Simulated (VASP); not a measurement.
## FeGe: single point with LDA

The system is FeGe.

```xyz
6
Lattice="4.9976 0.0000 0.0000 -2.4988 4.3281 0.0000 0.0000 0.0000 4.1158" Properties=species:S:1:pos:R:3 pbc="T T T"
Ge    2.4988    1.4427    2.0579
Ge    0.0000    2.8854    2.0579
Ge    0.0000    0.0000    0.0000
Fe   -1.2494    2.1640    0.0000
Fe    1.2494    2.1640    0.0000
Fe    2.4988    0.0000    0.0000
```

```yaml
Program: VASP 6.6.1
Task: single point
Functional: LDA
Potentials_or_basis: VASP PAW LDA potentials, release 64 (Ge_d, Fe)
Cutoff: 520 eV
k_mesh: 6 × 6 × 7
Occupations: fermi-dirac, width 0.05 eV
Spin: collinear spin, ferromagnetic start
Starting_moments: "[0.0, 0.0, 0.0, 3.0, 3.0, 3.0] μB"
Dipole_correction: no
Further_INCAR_settings: ALGO = Normal; EDIFF = 1e-07; NBANDS = 46
```

```
Pressure                                              : -14.6 GPa
Net moment                                            : 3.93 μB per cell
Site moments                                          : Ge -0.05, -0.07 (each value once); Fe +1.36 μB
Valence electrons inside the program's atomic spheres : Ge 12.37, 12.33 (each value once); Fe 7.38
```

Stress tensor (GPa, compression positive):
```
-14.08   0.00   0.00
  0.00 -14.08   0.00
  0.00   0.00 -15.66
```

Levels at points of the mesh, in eV from the Fermi level:
Spin up:
| k point | band 32 | band 33 | band 34 | band 35 | band 36 | band 37 | band 38 | band 39 |
| --- | --- | --- | --- | --- | --- | --- | --- | --- |
| (0.00, 0.00, 0.00) | -1.01 | -0.96 | -0.96 | -0.10 | 0.33 | 1.34 | 1.34 | 2.72 |
| (0.50, 0.00, 0.00) | -1.07 | -0.97 | 0.60 | 0.63 | 0.96 | 1.50 | 1.75 | 3.00 |
Spin down:
| k point | band 27 | band 28 | band 29 | band 30 | band 31 | band 32 | band 33 | band 34 | band 35 | band 36 |
| --- | --- | --- | --- | --- | --- | --- | --- | --- | --- | --- |
| (0.00, 0.00, 0.00) | -2.17 | -1.43 | -1.43 | 0.16 | 0.16 | 0.33 | 0.43 | 0.43 | 0.92 | 1.40 |
| (0.50, 0.00, 0.00) | -1.82 | -1.44 | -0.79 | -0.44 | -0.38 | 0.20 | 0.40 | 1.40 | 1.44 | 1.64 |

It took 8.5 min on 1 thread of Intel Xeon 8259CL, on a shared host, peak memory 0.26 GiB.

Caveat: the cell stands under tension.
